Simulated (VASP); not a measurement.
# C: single point with PBEsol

The system is C.

```
C
1.0
     2.52000    0.00000    0.00000
    -1.26000    2.18238    0.00000
     0.00000    0.00000    4.18000
C
4
Direct
  0.33333 0.66667 0.99971
  0.66667 0.33333 0.49971
  0.33333 0.66667 0.37429
  0.66667 0.33333 0.87429
```

| Item | Value |
| --- | --- |
| Program | VASP 6.6.1 |
| Task | single point |
| Functional | PBEsol |
| Potentials or basis | VASP PAW PBE potentials, release 64 (C) |
| Cutoff | 600 eV |
| k mesh | 9 × 9 × 6 |
| Occupations | gaussian, width 0.01 eV |
| Spin | non-collinear spin, zero start, spin-orbit coupling |
| Starting moments | [[0.0, 0.0, 0.0], [0.0, 0.0, 0.0], [0.0, 0.0, 0.0], [0.0, 0.0, 0.0]] μB |
| Dipole correction | no |
| Further INCAR settings | ALGO = Normal; EDIFF = 1e-06; NBANDS = 30 |

```json
{"Pressure": "-8.9 GPa", "Largest force": "0.003 eV/Å", "Net moment": "0.00 μB per cell", "Valence electrons inside the program's atomic spheres": "C 2.55"}
```

Forces in eV/Å, atoms in the order of the input:
```
C    0.000  0.000  0.003
C    0.000  0.000  0.003
C    0.000  0.000 -0.003
C    0.000  0.000 -0.003
```

Stress tensor (GPa, compression positive):
```
-10.43   0.00   0.00
  0.00 -10.43   0.00
  0.00   0.00  -5.91
```

Moments on the atoms (μB; x, y, z):
```
C   0.00 0.00 0.00
C   0.00 0.00 0.00
C   0.00 0.00 0.00
C   0.00 0.00 0.00
```

Wall time 57 s on 1 thread of Intel Xeon 8481C (shared host), peak memory 0.22 GiB.

Caveat: the cell stands under tension; the PAW data sets were made with another functional, which shifts forces and pressure a little.
